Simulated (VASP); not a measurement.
# TaS2 (r.ap) in VASP: single point with PBE

Aim: the single point of TaS2 (r.ap) with PBE.

Everything below comes from runs of VASP 6.6.1. Logs are shortened: lines on timing, memory, paths and dates and some standing lists are left out, and cuts for length are marked.

### Step 1. The cell of the first run

The cell holds a slab with vacuum, 3 atoms: a = 3.290 Å, b = 3.290 Å, c = 25.900 Å, α = 90.00°, β = 90.00°, γ = 120.00°.

### Step 2. Single point, PBE

Contents of INCAR:

```
ALGO = Normal
DIPOL = 0.5 0.5 0.358
EDIFF = 1E-6
ENCUT = 400
GGA = PE
GGA_COMPAT = F
IDIPOL = 3
ISIF = 2
ISMEAR = 0
LASPH = T
LCHARG = F
LDIPOL = T
LREAL = F
LWAVE = F
NBANDS = 18
NELM = 120
NELMDL = -8
PREC = Accurate
SIGMA = 0.04
```

Contents of KPOINTS:

```
k-points
0
Gamma
  12 12 1
```

Contents of POSCAR:

```
TaS2
1.0
    3.2901700926      0.0000000000      0.0000000000
   -1.6450850463      2.8493708830      0.0000000000
    0.0000000000      0.0000000000     25.9000000000
S Ta
2 1
Direct
    0.6666666667      0.3333333333      0.2969401180
    0.6666666667      0.3333333333      0.4184276170
    0.3333333333      0.6666666667      0.3577195400
```

Potentials or basis: VASP PAW PBE potentials, release 64 (S, Ta_pv).

The run is started by

```
cat potpaw_PBE.64/S/POTCAR potpaw_PBE.64/Ta_pv/POTCAR > POTCAR
mpirun -np 1 vasp_std > vasp.out
```

OUTCAR:

```text
EDIFF = 1E-6
   ENCUT = 400
   GGA = PE
   ISIF = 2
   ISMEAR = 0
   LASPH = T
   LREAL = F
   NELM = 120
   NELMDL = -8
   PREC = Accurate

 ion  position               nearest neighbor table
   1  0.667  0.333  0.297-   3 2.47   3 2.47   3 2.47
   2  0.667  0.333  0.418-   3 2.47   3 2.47   3 2.47
   3  0.333  0.667  0.358-   2 2.47   2 2.47   2 2.47   1 2.47   1 2.47   1 2.47

  LATTYP: Found a hexagonal cell.
 ALAT       =     3.2901700926
 C/A-ratio  =     7.8719334475

  Lattice vectors:

 A1 = (   3.2901700926,   0.0000000000,   0.0000000000)
 A2 = (  -1.6450850463,   2.8493708830,   0.0000000000)
 A3 = (   0.0000000000,   0.0000000000,  25.9000000000)

Analysis of symmetry for initial positions (statically):
=====================================================================
 Subroutine PRICEL returns:
 Original cell was already a primitive cell.

 Routine SETGRP: Setting up the symmetry group for a
 hexagonal supercell.

 Subroutine GETGRP returns: Found  6 space group operations
 (whereof  6 operations were pure point group operations)
 out of a pool of 24 trial point group operations.

The static configuration has the point symmetry C_3v.

Analysis of symmetry for dynamics (positions and initial velocities):
=====================================================================
 Subroutine PRICEL returns:
 Original cell was already a primitive cell.

 Routine SETGRP: Setting up the symmetry group for a
 hexagonal supercell.

 Subroutine GETGRP returns: Found  6 space group operations
 (whereof  6 operations were pure point group operations)
 out of a pool of 24 trial point group operations.

The dynamic configuration has the point symmetry C_3v.

 Subroutine INISYM returns: Found  6 space group operations
 (whereof  6 operations are pure point group operations),
 and found     1 'primitive' translations

----------------------------------------------------------------------------------------

                                     Primitive cell

  volume of cell :     242.8103

  direct lattice vectors                    reciprocal lattice vectors
     3.290170093  0.000000000  0.000000000     0.303935654  0.175477332  0.000000000
    -1.645085046  2.849370883  0.000000000     0.000000000  0.350954664  0.000000000
     0.000000000  0.000000000 25.900000000     0.000000000  0.000000000  0.038610039

  length of vectors
     3.290170093  3.290170093 25.900000000     0.350954664  0.350954664  0.038610039

  position of ions in fractional coordinates (direct lattice)
     0.666666667  0.333333333  0.296940118
     0.666666667  0.333333333  0.418427617
     0.333333333  0.666666667  0.357719540

  ion indices of the primitive-cell ions
   primitive index   ion index
                 1           1
                 2           2
                 3           3

----------------------------------------------------------------------------------------

 KPOINTS: k-points

Automatic generation of k-mesh.
 Grid dimensions read from file:
 generate k-points for:   12   12    1

 Generating k-lattice:

  Cartesian coordinates                     Fractional coordinates (reciprocal lattice)
     0.025327971  0.014623111  0.000000000     0.083333333  0.000000000  0.000000000
     0.000000000  0.029246222  0.000000000     0.000000000  0.083333333  0.000000000
     0.000000000  0.000000000  0.038610039     0.000000000  0.000000000  1.000000000

  Length of vectors
     0.029246222  0.029246222  0.038610039

  Shift w.r.t. Gamma in fractional coordinates (k-lattice)
     0.000000000  0.000000000  0.000000000

 Subroutine IBZKPT returns following result:
 ===========================================

 Found     19 irreducible k-points:

 Following reciprocal coordinates:
            Coordinates               Weight
  0.000000  0.000000  0.000000      1.000000
  0.083333  0.000000  0.000000      6.000000
  0.166667  0.000000  0.000000      6.000000
  0.250000  0.000000  0.000000      6.000000
  0.333333 -0.000000  0.000000      6.000000
  0.416667  0.000000  0.000000      6.000000
[... 11 lines left out ...]
  0.333333  0.250000  0.000000     12.000000
  0.333333  0.333333  0.000000      2.000000
   k-points           NKPTS =     19   k-points in BZ     NKDIM =     19   number of bands    NBANDS=     18
   number of dos      NEDOS =    301   number of ions     NIONS =      3
   total plane-waves  NPLWV = 103680
   dimension x,y,z NGX =    24 NGY =   24 NGZ =  180
   dimension x,y,z NGXF=    48 NGYF=   48 NGZF=  360
   ions per type =               2   1
   NGX,Y,Z   is equivalent  to a cutoff of  12.13, 12.13, 11.55 a.u.
   NGXF,Y,Z  is equivalent  to a cutoff of  24.25, 24.25, 23.11 a.u.
 SYSTEM =  unknown system
   PREC   = accura    normal or accurate (medium, high low for compatibility)
   ISTART =      0    job   : 0-new  1-cont  2-samecut
   ICHARG =      2    charge: 1-file 2-atom 10-const
   ISPIN  =      1    spin polarized calculation?
   LNONCOLLINEAR =      F non collinear calculations
   LSORBIT =      F    spin-orbit coupling
   LASPH  =      T    aspherical Exc in radial PAW
   ENCUT  =  400.0 eV  29.40 Ry    5.42 a.u.   5.37  5.37 42.24*2*pi/ulx,y,z
   NELM   =    120;   NELMIN=  2; NELMDL= -8     # of ELM steps
   EDIFF  = 0.1E-05   stopping-criterion for ELM
   LREAL  =      F    real-space projection
[... 7 lines left out ...]
   TEBEG  =    0.0;   TEEND  =   0.0 temperature during run
   PSTRESS=    0.0 pullay stress
   NELECT =      23.0000    total number of electrons
   NUPDOWN=      -1.0000    fix difference up-down
   EMIN   =  10.00;   EMAX   =-10.00  energy-range for DOS
   EFERMI =   0.00;   METHOD = LEGACY
   ISMEAR =     0;   SIGMA  =   0.04  broadening in eV -4-tet -1-fermi 0-gaus
   EFERMI_NEDOS =   21; number of points for ismear=-14 and -15
   IALGO  =     38    algorithm
   IMIX   =      4    mixing-type and parameters
     AMIX     =   0.40;   BMIX     =  1.00
     AMIX_MAG =   1.60;   BMIX_MAG =  1.00
  volume/ion in A,a.u.               =      80.94       546.19
  Fermi-wavevector in a.u.,A,eV,Ry     =   0.746268  1.410243  7.577310  0.556917
  Thomas-Fermi vector in A             =   1.842050
   LORBIT       =      0    0 simple, 1 ext, 2 COOP (PROOUT), +10 PAW based schemes
   GGA     = PE    functional components
   LHFCALC =     F    Hartree Fock is set to
   AEXX    =    0.0000 exact exchange contribution
   IVDW    =     0    specifies the selected vdW correction
   LEPSILON=     F    determine dielectric tensor
   LRPA    =     F    only Hartree local field effects (RPA)
 non-spin polarized calculation
 Gauss-broadening in eV      SIGMA  =   0.04
  energy-cutoff  :      400.00
  volume of cell :      242.81
 maximum number of plane-waves:      4477
 NGX is ok and might be reduce to    24
   NGX = 11   NGY = 11   NGZ = 85

 number of electron      22.9999994 magnetization

 dipolmoment           0.000000      0.000000     -0.000222 electrons x Angstroem

 Free energy of the ion-electron system (eV)
  ---------------------------------------------------
  ext. energy  EPLUGINS =         0.00000000
  ---------------------------------------------------
  free energy    TOTEN  =       -23.19451571 eV

  energy without entropy =      -23.19329019  energy(sigma->0) =      -23.19390295

 E-fermi :  -3.3697     XC(G=0):  -2.8834

 val. band max:       -3.3728760025   @ k =   0.2500   0.0000   0.0000
 cond. band min:      -3.2915815956   @ k =   0.3333   0.1667   0.0000
 fundamental gap:      0.0812944069
 Fermi energy:        -3.3697136184

 k-point     1 :       0.0000    0.0000    0.0000
  band No.  band energies     occupation
      1     -37.8218      2.00000
      2     -37.6865      2.00000
      3     -37.6865      2.00000
      4     -17.4585      2.00000
      5     -15.8972      2.00000
      6      -9.0433      2.00000
[... 10 lines left out ...]
     17       1.4748      0.00000
     18       2.2201      0.00000

 k-point     2 :       0.0833    0.0000    0.0000
  band No.  band energies     occupation
      1     -37.8174      2.00000
      2     -37.7100      2.00000
      3     -37.6919      2.00000
      4     -17.3557      2.00000
      5     -15.8652      2.00000
      6      -8.9178      2.00000
[... 10 lines left out ...]
     17       1.9010      0.00000
     18       2.3524      0.00000

 k-point     3 :       0.1667    0.0000    0.0000
  band No.  band energies     occupation
      1     -37.8053      2.00000
      2     -37.7735      2.00000
      3     -37.7064      2.00000
      4     -17.0646      2.00000
      5     -15.7748      2.00000
      6      -8.5768      2.00000
[... 10 lines left out ...]
     17       2.5635      0.00000
     18       2.7291      0.00000

 k-point     4 :       0.2500    0.0000    0.0000
  band No.  band energies     occupation
      1     -37.8590      2.00000
      2     -37.7888      2.00000
      3     -37.7263      2.00000
      4     -16.6379      2.00000
      5     -15.6431      2.00000
      6      -8.2154      2.00000
[... 270 lines left out ...]
      4     -15.6453      2.00000
      5     -15.3238      2.00000
      6      -8.4181      2.00000
[... 10 lines left out ...]
     17       3.8373      0.00000
     18       4.7893      0.00000

 k-point    18 :       0.3333    0.2500    0.0000
  band No.  band energies     occupation
      1     -37.9677      2.00000
      2     -37.8641      2.00000
      3     -37.7495      2.00000
      4     -15.4369      2.00000
      5     -15.2527      2.00000
      6      -8.3791      2.00000
[... 10 lines left out ...]
     17       3.4125      0.00000
     18       4.6397      0.00000

 k-point    19 :       0.3333    0.3333    0.0000
  band No.  band energies     occupation
      1     -37.9422      2.00000
      2     -37.9038      2.00000
      3     -37.7473      2.00000
      4     -15.3612      2.00000
      5     -15.2226      2.00000
      6      -8.3893      2.00000
[... 10 lines left out ...]
     17       3.7195      0.00000
     18       4.0222      0.00000

------------------------ aborting loop because EDIFF is reached ----------------------------------------

 vacuum level on the upper side and lower side of the slab       (xc-potential included)        -0.009        -0.005

  FORCE on cell =-STRESS in cart. coord.  units (eV):
  Direction    XX          YY          ZZ          XY          YZ          ZX
  --------------------------------------------------------------------------------------
  -------------------------------------------------------------------------------------
  Total        1.5631012      1.5631012      0.3474706      0.0000000      0.0000000      0.0000000
  in kB       10.3140822     10.3140822      2.2927753      0.0000000      0.0000000      0.0000000
  external PRESSURE =       7.6403132 kB  Pullay stress =       0.0000000 kB

 VOLUME and BASIS-vectors are now :
 -----------------------------------------------------------------------------
  energy-cutoff  :      400.00
  volume of cell :      242.81
      direct lattice vectors                 reciprocal lattice vectors
     3.290170093  0.000000000  0.000000000     0.303935654  0.175477332  0.000000000
    -1.645085046  2.849370883  0.000000000     0.000000000  0.350954664  0.000000000
     0.000000000  0.000000000 25.900000000     0.000000000  0.000000000  0.038610039

 POSITION                                       TOTAL-FORCE (eV/Angst)
 -----------------------------------------------------------------------------------
      1.64509      0.94979      7.69075         0.000000     -0.000000     -0.107307
      1.64509      0.94979     10.83728        -0.000000      0.000000      0.129493
     -0.00000      1.89958      9.26494        -0.000000     -0.000000     -0.022186
 -----------------------------------------------------------------------------------
    total drift:                               -0.000000     -0.000000     -0.000246

  FREE ENERGIE OF THE ION-ELECTRON SYSTEM (eV)
  ---------------------------------------------------
  free  energy   TOTEN  =       -23.1945157120 eV

  energy  without entropy=      -23.1932901883  energy(sigma->0) =      -23.19390295

 vacuum level on the upper side and lower side of the slab         2.507         2.511
```

Wall time 2.3 min (1 thread of Intel Xeon 8259CL, shared host); peak memory 0.32 GiB.

What came out:

```
Free energy   : -23.1945 eV
Largest force : 0.129 eV/Å
```

Forces on the atoms (eV/Å):
```
S    0.000  0.000 -0.107
S    0.000  0.000  0.129
Ta   0.000  0.000 -0.022
```

Caveat: spin-orbit coupling is left out, which moves the levels of the heavy elements.
